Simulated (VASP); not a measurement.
# TaN (P6/mmm) in VASP: notebook

Runs on TaN. Level: PBEsol+D3(BJ). Tasks: single point.

Everything below comes from runs of VASP 6.6.1. Logs are shortened: lines on timing, memory, paths and dates and some standing lists are left out, and cuts for length are marked.

### 1 The cell of the first run

It takes space group P6/mmm (No. 191, hexagonal). Conventional cell: a = 5.191 Å, b = 5.191 Å, c = 2.908 Å, α = 90.00°, β = 90.00°, γ = 120.00°. Ta (site symmetry 6/mmm) has 6 N at 2.60 Å and 14 Ta at 2.91 to 3.33 Å within 3.4 Å. Within 3.0 Å of Ta (site symmetry -6m2) lie 6 N at 2.09 Å and 5 Ta at 2.91 to 3.00 Å. Within 3.0 Å of N (site symmetry mmm) lie 6 Ta at 2.09 to 2.60 Å and 6 N at 2.60 to 2.91 Å.

### 2 Single point, PBEsol+D3(BJ)

INCAR

```
SYSTEM = TaN
PREC = Accurate ; ENCUT = 600
EDIFF = 1E-6 ; ISMEAR = 1
SIGMA = 0.15 ; LREAL = .FALSE.
LASPH = .TRUE. ; NELM = 120
ALGO = Normal ; ISIF = 2
LWAVE = .FALSE. ; LCHARG = .FALSE.
GGA = PS ; IVDW = 12
NBANDS = 33 ; GGA_COMPAT = .FALSE.
```

KPOINTS

```
Automatic mesh
0
G
  5 5 7
  0 0 0
```

POSCAR

```
TaN
1.0
    5.1910000000      0.0000000000      0.0000000000
   -2.5955000000      4.4955378700      0.0000000000
    0.0000000000      0.0000000000      2.9080000000
Ta N
3 3
Direct
    0.0000000000      0.0000000000      0.0000000000
    0.3333333333      0.6666666667      0.5000000000
    0.6666666667      0.3333333333      0.5000000000
    0.5000000000      0.0000000000      0.0000000000
    0.5000000000      0.5000000000      0.0000000000
    0.0000000000      0.5000000000      0.0000000000
```

Potentials or basis: VASP PAW PBE potentials, release 64 (Ta_pv, N).

The run is started by

```console
$ cat potpaw_PBE.64/Ta_pv/POTCAR potpaw_PBE.64/N/POTCAR > POTCAR
$ mpirun -np 1 vasp_std > vasp.out
```

OUTCAR:

```text
SYSTEM = TaN
   PREC = Accurate
   ENCUT = 600
   EDIFF = 1E-6
   ISMEAR = 1
   LREAL = .FALSE.
   LASPH = .TRUE.
   NELM = 120
   ISIF = 2
   GGA = PS
   IVDW = 12
 IVDW          = 12

 ion  position               nearest neighbor table
   1  0.000  0.000  0.000-   5 2.60   6 2.60   6 2.60   5 2.60   4 2.60   4 2.60   2 3.33   3 3.33
                             2 3.33   3 3.33   2 3.33   2 3.33   3 3.33   3 3.33   2 3.33   3 3.33
   2  0.333  0.667  0.500-   4 2.09   4 2.09   6 2.09   6 2.09   5 2.09   5 2.09   3 3.00   3 3.00
                             3 3.00   1 3.33   1 3.33   1 3.33   1 3.33   1 3.33   1 3.33
   3  0.667  0.333  0.500-   4 2.09   4 2.09   6 2.09   6 2.09   5 2.09   5 2.09   2 3.00   2 3.00
                             2 3.00   1 3.33   1 3.33   1 3.33   1 3.33   1 3.33   1 3.33
   4  0.500  0.000  0.000-   2 2.09   3 2.09   2 2.09   3 2.09   1 2.60   1 2.60
   5  0.500  0.500  0.000-   2 2.09   3 2.09   2 2.09   3 2.09   1 2.60   1 2.60
   6  0.000  0.500  0.000-   2 2.09   3 2.09   2 2.09   3 2.09   1 2.60   1 2.60

  LATTYP: Found a hexagonal cell.
 ALAT       =     5.1910000000
 C/A-ratio  =     0.5602003468

  Lattice vectors:

 A1 = (   5.1910000000,   0.0000000000,   0.0000000000)
 A2 = (  -2.5955000000,   4.4955378700,   0.0000000000)
 A3 = (   0.0000000000,   0.0000000000,   2.9080000000)

Analysis of symmetry for initial positions (statically):
=====================================================================
 Subroutine PRICEL returns:
 Original cell was already a primitive cell.

 Routine SETGRP: Setting up the symmetry group for a
 hexagonal supercell.

 Subroutine GETGRP returns: Found 24 space group operations
 (whereof 24 operations were pure point group operations)
 out of a pool of 24 trial point group operations.

The static configuration has the point symmetry D_6h.

Analysis of symmetry for dynamics (positions and initial velocities):
=====================================================================
 Subroutine PRICEL returns:
 Original cell was already a primitive cell.

 Routine SETGRP: Setting up the symmetry group for a
 hexagonal supercell.

 Subroutine GETGRP returns: Found 24 space group operations
 (whereof 24 operations were pure point group operations)
 out of a pool of 24 trial point group operations.

The dynamic configuration has the point symmetry D_6h.

 Subroutine INISYM returns: Found 24 space group operations
 (whereof 24 operations are pure point group operations),
 and found     1 'primitive' translations

----------------------------------------------------------------------------------------

                                     Primitive cell

  volume of cell :      67.8621

  direct lattice vectors                    reciprocal lattice vectors
     5.191000000  0.000000000  0.000000000     0.192641110  0.111221397  0.000000000
    -2.595500000  4.495537870  0.000000000     0.000000000  0.222442793  0.000000000
     0.000000000  0.000000000  2.908000000     0.000000000  0.000000000  0.343878955

  length of vectors
     5.191000000  5.190999999  2.908000000     0.222442793  0.222442793  0.343878955

  position of ions in fractional coordinates (direct lattice)
     0.000000000  0.000000000  0.000000000
     0.333333333  0.666666667  0.500000000
     0.666666667  0.333333333  0.500000000
     0.500000000  0.000000000  0.000000000
     0.500000000  0.500000000  0.000000000
     1.000000000  0.500000000  0.000000000

  ion indices of the primitive-cell ions
   primitive index   ion index
                 1           1
                 2           2
                 3           3
                 4           4
                 5           5
                 6           6

----------------------------------------------------------------------------------------

 KPOINTS: Automatic mesh

Automatic generation of k-mesh.
 Grid dimensions read from file:
 generate k-points for:    5    5    7

 Generating k-lattice:

  Cartesian coordinates                     Fractional coordinates (reciprocal lattice)
     0.038528222  0.022244279  0.000000000     0.200000000 -0.000000000  0.000000000
     0.000000000  0.044488559  0.000000000     0.000000000  0.200000000  0.000000000
     0.000000000  0.000000000  0.049125565     0.000000000  0.000000000  0.142857143

  Length of vectors
     0.044488559  0.044488559  0.049125565

  Shift w.r.t. Gamma in fractional coordinates (k-lattice)
     0.000000000  0.000000000  0.000000000

 Subroutine IBZKPT returns following result:
 ===========================================

 Found     20 irreducible k-points:

 Following reciprocal coordinates:
            Coordinates               Weight
  0.000000  0.000000  0.000000      1.000000
  0.200000  0.000000  0.000000      6.000000
  0.400000  0.000000  0.000000      6.000000
  0.200000  0.200000  0.000000      6.000000
  0.400000  0.200000  0.000000      6.000000
  0.000000  0.000000  0.142857      2.000000
[... 12 lines left out ...]
  0.200000  0.200000  0.428571     12.000000
  0.400000  0.200000  0.428571     12.000000
   k-points           NKPTS =     20   k-points in BZ     NKDIM =     20   number of bands    NBANDS=     33
   number of dos      NEDOS =    301   number of ions     NIONS =      6
   total plane-waves  NPLWV =  42336
   dimension x,y,z NGX =    42 NGY =   42 NGZ =   24
   dimension x,y,z NGXF=    84 NGYF=   84 NGZF=   48
   ions per type =               3   3
   NGX,Y,Z   is equivalent  to a cutoff of  13.45, 13.45, 13.72 a.u.
   NGXF,Y,Z  is equivalent  to a cutoff of  26.90, 26.90, 27.44 a.u.
 SYSTEM =  TaN
   PREC   = accura    normal or accurate (medium, high low for compatibility)
   ISTART =      0    job   : 0-new  1-cont  2-samecut
   ICHARG =      2    charge: 1-file 2-atom 10-const
   ISPIN  =      1    spin polarized calculation?
   LNONCOLLINEAR =      F non collinear calculations
   LSORBIT =      F    spin-orbit coupling
   LASPH  =      T    aspherical Exc in radial PAW
   ENCUT  =  600.0 eV  44.10 Ry    6.64 a.u.  10.37 10.37  5.81*2*pi/ulx,y,z
   NELM   =    120;   NELMIN=  2; NELMDL= -5     # of ELM steps
   EDIFF  = 0.1E-05   stopping-criterion for ELM
   LREAL  =      F    real-space projection
   EDIFFG = 0.1E-04   stopping-criterion for IOM
   NSW    =      0    number of steps for IOM
   IBRION =     -1    ionic relax: 0-MD 1-quasi-New 2-CG
   NFREE  =      0    steps in history (QN), initial steepest desc. (CG)
   ISIF   =      2    stress and relaxation
   ISYM   =      2    0-nonsym 1-usesym 2-fastsym
   POTIM  = 0.5000    time-step for ionic-motion
   TEBEG  =    0.0;   TEEND  =   0.0 temperature during run
   PSTRESS=    0.0 pullay stress
   NELECT =      48.0000    total number of electrons
   NUPDOWN=      -1.0000    fix difference up-down
   EMIN   =  10.00;   EMAX   =-10.00  energy-range for DOS
   EFERMI =   0.00;   METHOD = LEGACY
   ISMEAR =     1;   SIGMA  =   0.15  broadening in eV -4-tet -1-fermi 0-gaus
   EFERMI_NEDOS =   21; number of points for ismear=-14 and -15
   IALGO  =     38    algorithm
   IMIX   =      4    mixing-type and parameters
     AMIX     =   0.40;   BMIX     =  1.00
     AMIX_MAG =   1.60;   BMIX_MAG =  1.00
  volume/ion in A,a.u.               =      11.31        76.33
  Fermi-wavevector in a.u.,A,eV,Ry     =   1.458634  2.756418 28.947918  2.127612
  Thomas-Fermi vector in A             =   2.575295
   LORBIT       =      0    0 simple, 1 ext, 2 COOP (PROOUT), +10 PAW based schemes
   GGA     = PS    functional components
   LHFCALC =     F    Hartree Fock is set to
   AEXX    =    0.0000 exact exchange contribution
   IVDW    =    12    specifies the selected vdW correction
   LEPSILON=     F    determine dielectric tensor
   LRPA    =     F    only Hartree local field effects (RPA)
 non-spin polarized calculation
 Methfessel and Paxton  Order N= 1 SIGMA  =   0.15
  energy-cutoff  :      600.00
  volume of cell :       67.86
 maximum number of plane-waves:      2281
 NGX is ok and might be reduce to    42

 number of electron      48.0000002 magnetization

 Free energy of the ion-electron system (eV)
  ---------------------------------------------------
  ext. energy  EPLUGINS =         0.00000000
  ---------------------------------------------------
  free energy    TOTEN  =       -68.72867417 eV

  energy without entropy =      -68.72609427  energy(sigma->0) =      -68.72781420

 E-fermi :   8.2822     XC(G=0): -13.1941

 val. band max:        8.0908467314   @ k =   0.0000   0.0000   0.2857
 cond. band min:       8.3142264024   @ k =   0.2000   0.0000   0.2857
 fundamental gap:      0.2233796710
 Fermi energy:         8.2822192810

 k-point     1 :       0.0000    0.0000    0.0000
  band No.  band energies     occupation
      1     -28.1013      2.00000
      2     -28.1013      2.00000
      3     -27.7026      2.00000
      4     -27.7026      2.00000
      5     -27.4843      2.00000
      6     -27.3508      2.00000
[... 25 lines left out ...]
     32      11.3119      0.00000
     33      11.3119      0.00000

 k-point     2 :       0.2000    0.0000    0.0000
  band No.  band energies     occupation
      1     -28.1283      2.00000
      2     -28.0821      2.00000
      3     -27.6874      2.00000
      4     -27.6653      2.00000
      5     -27.4725      2.00000
      6     -27.3901      2.00000
[... 25 lines left out ...]
     32      11.4607      0.00000
     33      11.6881      0.00000
[... 610 lines left out ...]
     32      11.9397      0.00000
     33      13.3331      0.00000

 k-point    20 :       0.4000    0.2000    0.4286
  band No.  band energies     occupation
      1     -28.3086      2.00000
      2     -28.2520      2.00000
      3     -27.9961      2.00000
      4     -27.8004      2.00000
      5     -27.6823      2.00000
      6     -27.4824      2.00000
[... 25 lines left out ...]
     32      12.0934      0.00000
     33      13.8543      0.00000

------------------------ aborting loop because EDIFF is reached ----------------------------------------

 Edisp (eV)   -2.62425

 E8    (eV) :    -1.8222

  FORCE on cell =-STRESS in cart. coord.  units (eV):
  Direction    XX          YY          ZZ          XY          YZ          ZX
  --------------------------------------------------------------------------------------
  -------------------------------------------------------------------------------------
  Total      -1.47008    -1.47008    -2.76553     0.00000     0.00000     0.00000
  in kB     -34.70749   -34.70749   -65.29231     0.00000     0.00000     0.00000
  external pressure =      -44.90 kB  Pullay stress =        0.00 kB

 VOLUME and BASIS-vectors are now :
 -----------------------------------------------------------------------------
  energy-cutoff  :      600.00
  volume of cell :       67.86
      direct lattice vectors                 reciprocal lattice vectors
     5.191000000  0.000000000  0.000000000     0.192641110  0.111221397  0.000000000
    -2.595500000  4.495537870  0.000000000     0.000000000  0.222442793  0.000000000
     0.000000000  0.000000000  2.908000000     0.000000000  0.000000000  0.343878955

 POSITION                                       TOTAL-FORCE (eV/Angst)
 -----------------------------------------------------------------------------------
      0.00000      0.00000      0.00000         0.000000     -0.000000      0.000000
     -0.00000      2.99703      1.45400        -0.000000     -0.000000     -0.000000
      2.59550      1.49851      1.45400         0.000000      0.000000      0.000000
      2.59550      0.00000      0.00000        -0.000000     -0.000000      0.000000
      1.29775      2.24777      0.00000        -0.000000     -0.000000      0.000000
     -1.29775      2.24777      0.00000         0.000000     -0.000000      0.000000
 -----------------------------------------------------------------------------------
    total drift:                                0.000000      0.000000     -0.000000

  FREE ENERGIE OF THE ION-ELECTRON SYSTEM (eV)
  ---------------------------------------------------
  free  energy   TOTEN  =       -71.3529287488 eV

  energy  without entropy=      -71.3503488472  energy(sigma->0) =      -71.35206878
```

Run time: 63 s. Hardware: 1 thread of Intel Xeon (Emerald Rapids), shared host; peak memory 0.22 GiB.

Results:

```
Free energy                : -71.3529 eV
Pressure                   : -4.5 GPa
Band gap on the k mesh     : zero (bands 24 and 25 overlap by 2.05 eV)
Dispersion energy per atom : -0.437 eV
```

Caveat: three body term missing; the cell stands under tension; the PAW data sets were made with another functional, which shifts forces and pressure a little; spin-orbit coupling is left out, which moves the levels of the heavy elements.

(Part 1 of 3 ends here.)

The gap in the log of VASP goes by the Fermi energy; the results here count the filled bands.